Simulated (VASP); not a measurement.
# TiNi (P4/mmm) in VASP: notebook

The runs below take TiNi through single point, with PBEsol.

Everything below comes from runs of VASP 6.6.1. Logs are shortened: lines on timing, memory, paths and dates and some standing lists are left out, and cuts for length are marked.

### 1 The cell of the first run

It takes space group P4/mmm (No. 123, tetragonal). Conventional cell: a = 3.060 Å, b = 3.060 Å, c = 2.812 Å, α = 90.00°, β = 90.00°, γ = 90.00°. Ti (site symmetry 4/mmm) has 8 Ni at 2.58 Å and 6 Ti at 2.81 to 3.06 Å within 3.4 Å. Within 3.4 Å of Ni (site symmetry 4/mmm) lie 8 Ti at 2.58 Å and 6 Ni at 2.81 to 3.06 Å.

### 2 Single point, PBEsol (biaxial strain in the a-b plane: +3.0 %, then relaxed in part)

INCAR

```
PREC = Accurate ; ENCUT = 550
EDIFF = 1E-6 ; ISMEAR = 0
SIGMA = 0.1 ; LREAL = F
LASPH = T ; NELM = 300
ALGO = All ; ISIF = 2
LWAVE = F ; LCHARG = F
GGA = PS ; NBANDS = 18
GGA_COMPAT = F ; ISEARCH = 1
KPAR = 4
```

KPOINTS

```
regular mesh
0
Gamma
  18 18 18
```

POSCAR

```
TiNi
1.0
    3.0599971606      0.0000000000      0.0000000000
    0.0000000000      3.0599971606      0.0000000000
    0.0000000000      0.0000000000      2.8115340750
Ti Ni
1 1
Direct
    0.5000000000      0.5000000000      0.5000000000
    0.0000000000      0.0000000000      0.0000000000
```

Potentials or basis: VASP PAW PBE potentials, release 64 (Ti_sv, Ni).

On the command line:

```sh
cat potpaw_PBE.64/Ti_sv/POTCAR potpaw_PBE.64/Ni/POTCAR > POTCAR
mpirun -np 4 vasp_std > vasp.out
```

OUTCAR:

```text
PREC = Accurate
   ENCUT = 550
   EDIFF = 1E-6
   ISMEAR = 0
   LREAL = F
   LASPH = T
   NELM = 300
   ISIF = 2
   GGA = PS

 ion  position               nearest neighbor table
   1  0.500  0.500  0.500-   2 2.58   2 2.58   2 2.58   2 2.58   2 2.58   2 2.58   2 2.58   2 2.58

   2  0.000  0.000  0.000-   1 2.58   1 2.58   1 2.58   1 2.58   1 2.58   1 2.58   1 2.58   1 2.58

  LATTYP: Found a simple tetragonal cell.
 ALAT       =     3.0599971606
 C/A-ratio  =     0.9188028379

  Lattice vectors:

 A1 = (   3.0599971606,   0.0000000000,   0.0000000000)
 A2 = (   0.0000000000,   3.0599971606,   0.0000000000)
 A3 = (   0.0000000000,   0.0000000000,   2.8115340750)

Analysis of symmetry for initial positions (statically):
=====================================================================
 Subroutine PRICEL returns:
 Original cell was already a primitive cell.

 Routine SETGRP: Setting up the symmetry group for a
 simple tetragonal supercell.

 Subroutine GETGRP returns: Found 16 space group operations
 (whereof 16 operations were pure point group operations)
 out of a pool of 16 trial point group operations.

The static configuration has the point symmetry D_4h.

Analysis of symmetry for dynamics (positions and initial velocities):
=====================================================================
 Subroutine PRICEL returns:
 Original cell was already a primitive cell.

 Routine SETGRP: Setting up the symmetry group for a
 simple tetragonal supercell.

 Subroutine GETGRP returns: Found 16 space group operations
 (whereof 16 operations were pure point group operations)
 out of a pool of 16 trial point group operations.

The dynamic configuration has the point symmetry D_4h.

 Subroutine INISYM returns: Found 16 space group operations
 (whereof 16 operations are pure point group operations),
 and found     1 'primitive' translations

----------------------------------------------------------------------------------------

                                     Primitive cell

  volume of cell :      26.3260

  direct lattice vectors                    reciprocal lattice vectors
     3.059997161  0.000000000  0.000000000     0.326797689  0.000000000  0.000000000
     0.000000000  3.059997161  0.000000000     0.000000000  0.326797689  0.000000000
     0.000000000  0.000000000  2.811534075     0.000000000  0.000000000  0.355677710

  length of vectors
     3.059997161  3.059997161  2.811534075     0.326797689  0.326797689  0.355677710

  position of ions in fractional coordinates (direct lattice)
     0.500000000  0.500000000  0.500000000
     0.000000000  0.000000000  0.000000000

  ion indices of the primitive-cell ions
   primitive index   ion index
                 1           1
                 2           2

----------------------------------------------------------------------------------------

 KPOINTS: regular mesh

Automatic generation of k-mesh.
 Grid dimensions read from file:
 generate k-points for:   18   18   18

 Generating k-lattice:

  Cartesian coordinates                     Fractional coordinates (reciprocal lattice)
     0.018155427  0.000000000  0.000000000     0.055555556  0.000000000  0.000000000
     0.000000000  0.018155427  0.000000000     0.000000000  0.055555556  0.000000000
     0.000000000  0.000000000  0.019759873     0.000000000  0.000000000  0.055555556

  Length of vectors
     0.018155427  0.018155427  0.019759873

  Shift w.r.t. Gamma in fractional coordinates (k-lattice)
     0.000000000  0.000000000  0.000000000

 Subroutine IBZKPT returns following result:
 ===========================================

 Found    550 irreducible k-points:

 Following reciprocal coordinates:
            Coordinates               Weight
  0.000000  0.000000  0.000000      1.000000
  0.055556  0.000000  0.000000      4.000000
  0.111111  0.000000  0.000000      4.000000
  0.166667  0.000000  0.000000      4.000000
  0.222222  0.000000  0.000000      4.000000
  0.277778  0.000000  0.000000      4.000000
[... 16 lines left out ...]
  0.277778  0.111111  0.000000      8.000000
  0.333333  0.111111  0.000000      8.000000
 [... further k-points ...]
   k-points           NKPTS =    550   k-points in BZ     NKDIM =    550   number of bands    NBANDS=     18
   number of dos      NEDOS =    301   number of ions     NIONS =      2
   total plane-waves  NPLWV =  13824
   dimension x,y,z NGX =    24 NGY =   24 NGZ =   24
   dimension x,y,z NGXF=    48 NGYF=   48 NGZF=   48
   ions per type =               1   1
   NGX,Y,Z   is equivalent  to a cutoff of  13.04, 13.04, 14.19 a.u.
   NGXF,Y,Z  is equivalent  to a cutoff of  26.08, 26.08, 28.38 a.u.
 SYSTEM =  unknown system
   PREC   = accura    normal or accurate (medium, high low for compatibility)
   ISTART =      0    job   : 0-new  1-cont  2-samecut
   ICHARG =      2    charge: 1-file 2-atom 10-const
   ISPIN  =      1    spin polarized calculation?
   LNONCOLLINEAR =      F non collinear calculations
   LSORBIT =      F    spin-orbit coupling
   LASPH  =      T    aspherical Exc in radial PAW
   ENCUT  =  550.0 eV  40.42 Ry    6.36 a.u.   5.85  5.85  5.38*2*pi/ulx,y,z
   NELM   =    300;   NELMIN=  2; NELMDL= -5     # of ELM steps
   EDIFF  = 0.1E-05   stopping-criterion for ELM
   LREAL  =      F    real-space projection
   EDIFFG = 0.1E-04   stopping-criterion for IOM
   NSW    =      0    number of steps for IOM
   IBRION =     -1    ionic relax: 0-MD 1-quasi-New 2-CG
   NFREE  =      0    steps in history (QN), initial steepest desc. (CG)
   ISIF   =      2    stress and relaxation
   ISYM   =      2    0-nonsym 1-usesym 2-fastsym
   POTIM  = 0.5000    time-step for ionic-motion
   TEBEG  =    0.0;   TEEND  =   0.0 temperature during run
   PSTRESS=    0.0 pullay stress
   NELECT =      22.0000    total number of electrons
   NUPDOWN=      -1.0000    fix difference up-down
   EMIN   =  10.00;   EMAX   =-10.00  energy-range for DOS
   EFERMI =   0.00;   METHOD = LEGACY
   ISMEAR =     0;   SIGMA  =   0.10  broadening in eV -4-tet -1-fermi 0-gaus
   EFERMI_NEDOS =   21; number of points for ismear=-14 and -15
   IALGO  =     58    algorithm
   IMIX   =      4    mixing-type and parameters
     AMIX     =   0.40;   BMIX     =  1.00
     AMIX_MAG =   1.60;   BMIX_MAG =  1.00
  volume/ion in A,a.u.               =      13.16        88.83
  Fermi-wavevector in a.u.,A,eV,Ry     =   1.542010  2.913977 32.351873  2.377796
  Thomas-Fermi vector in A             =   2.647875
   LORBIT       =      0    0 simple, 1 ext, 2 COOP (PROOUT), +10 PAW based schemes
   GGA     = PS    functional components
   LHFCALC =     F    Hartree Fock is set to
   AEXX    =    0.0000 exact exchange contribution
   IVDW    =     0    specifies the selected vdW correction
   LEPSILON=     F    determine dielectric tensor
   LRPA    =     F    only Hartree local field effects (RPA)
 non-spin polarized calculation
 Gauss-broadening in eV      SIGMA  =   0.10
  energy-cutoff  :      550.00
  volume of cell :       26.33
 maximum number of plane-waves:       800
 NGX is ok and might be reduce to    24

 number of electron      22.0000005 magnetization

 Free energy of the ion-electron system (eV)
  ---------------------------------------------------
  ext. energy  EPLUGINS =         0.00000000
  ---------------------------------------------------
  free energy    TOTEN  =       -15.20089150 eV

  energy without entropy =      -15.18605517  energy(sigma->0) =      -15.19347333

 E-fermi :   9.6227     XC(G=0): -12.7332

 val. band max:        9.6226610449   @ k =   0.3333   0.1111   0.2778
 cond. band min:       9.6237565400   @ k =   0.3333   0.2222   0.2222
 fundamental gap:      0.0010954952
 Fermi energy:         9.6227467019

 k-point     1 :       0.0000    0.0000    0.0000
  band No.  band energies     occupation
      1     -47.2485      2.00000
      2     -23.4927      2.00000
      3     -23.4927      2.00000
      4     -23.3008      2.00000
      5       1.7453      2.00000
      6       5.5818      2.00000
[... 10 lines left out ...]
     17      17.4820      0.00000
     18      20.4009      0.00000

 k-point     2 :       0.0556    0.0000    0.0000
  band No.  band energies     occupation
      1     -47.2478      2.00000
      2     -23.5003      2.00000
      3     -23.4922      2.00000
      4     -23.3003      2.00000
      5       1.8035      2.00000
      6       5.6071      2.00000
[... 10 lines left out ...]
     17      17.6358      0.00000
     18      20.5188      0.00000

 k-point     3 :       0.1111    0.0000    0.0000
  band No.  band energies     occupation
      1     -47.2456      2.00000
      2     -23.5223      2.00000
      3     -23.4907      2.00000
      4     -23.2989      2.00000
      5       1.9763      2.00000
      6       5.6797      2.00000
[... 10 lines left out ...]
     17      18.0643      0.00000
     18      20.8599      0.00000

 k-point     4 :       0.1667    0.0000    0.0000
  band No.  band energies     occupation
      1     -47.2423      2.00000
      2     -23.5558      2.00000
      3     -23.4883      2.00000
      4     -23.2967      2.00000
      5       2.2587      2.00000
      6       5.7887      2.00000
[... 375 lines left out ...]
      4     -23.2920      2.00000
      5       2.8457      2.00000
      6       6.0261      2.00000
[... 10 lines left out ...]
     17      18.3640      0.00000
     18      22.4095      0.00000

 k-point    23 :       0.2778    0.1111    0.0000
  band No.  band energies     occupation
      1     -47.2313      2.00000
      2     -23.6364      2.00000
      3     -23.5103      2.00000
      4     -23.2891      2.00000
      5       3.2987      2.00000
      6       6.1143      2.00000
[... 10 lines left out ...]
     17      19.0835      0.00000
     18      23.1715      0.00000

 k-point    24 :       0.3333    0.1111    0.0000
  band No.  band energies     occupation
      1     -47.2273      2.00000
      2     -23.6763      2.00000
      3     -23.5071      2.00000
      4     -23.2863      2.00000
      5       3.8135      2.00000
      6       6.1455      2.00000
[... 10 lines left out ...]
     17      19.8233      0.00000
     18      24.0419      0.00000

 [... further k-points ...]
[... 5 lines left out ...]
  --------------------------------------------------------------------------------------
  -------------------------------------------------------------------------------------
  Total       -0.2767208     -0.2767208     -0.0305741      0.0000000      0.0000000     -0.0000000
  in kB      -16.8409632    -16.8409632     -1.8607092      0.0000000      0.0000000     -0.0000000
  external PRESSURE =     -11.8475452 kB  Pullay stress =       0.0000000 kB

 VOLUME and BASIS-vectors are now :
 -----------------------------------------------------------------------------
  energy-cutoff  :      550.00
  volume of cell :       26.33
      direct lattice vectors                 reciprocal lattice vectors
     3.059997161  0.000000000  0.000000000     0.326797689  0.000000000  0.000000000
     0.000000000  3.059997161  0.000000000     0.000000000  0.326797689  0.000000000
     0.000000000  0.000000000  2.811534075     0.000000000  0.000000000  0.355677710

 POSITION                                       TOTAL-FORCE (eV/Angst)
 -----------------------------------------------------------------------------------
      1.53000      1.53000      1.40577         0.000000      0.000000      0.000000
      0.00000      0.00000      0.00000         0.000000      0.000000      0.000000
 -----------------------------------------------------------------------------------
    total drift:                                0.000000      0.000000     -0.000000

  FREE ENERGIE OF THE ION-ELECTRON SYSTEM (eV)
  ---------------------------------------------------
  free  energy   TOTEN  =       -15.2008914968 eV

  energy  without entropy=      -15.1860550984  energy(sigma->0) =      -15.19347330
```

Wall time 61 s (4 MPI ranks of Intel Xeon Platinum 8375C at 2.90GHz (Ice Lake), shared host); peak memory 0.62 GiB.

Results:

```
Free energy            : -15.2009 eV
Pressure               : -1.2 GPa
Band gap on the k mesh : zero (bands 11 and 12 overlap by 1.81 eV)
```

Stress tensor (GPa, compression positive):
```
-1.68  0.00  0.00
 0.00 -1.68  0.00
 0.00  0.00 -0.19
```

Caveat: the cell differs from its parent crystal (biaxial strain in the a-b plane: +3.0 %, then relaxed in part); the PAW data sets were made with another functional, which shifts forces and pressure a little. Spin polarisation is off, so any magnetic state and its effect on volume and gap are missing.

(Continued in part 2 of 2.)
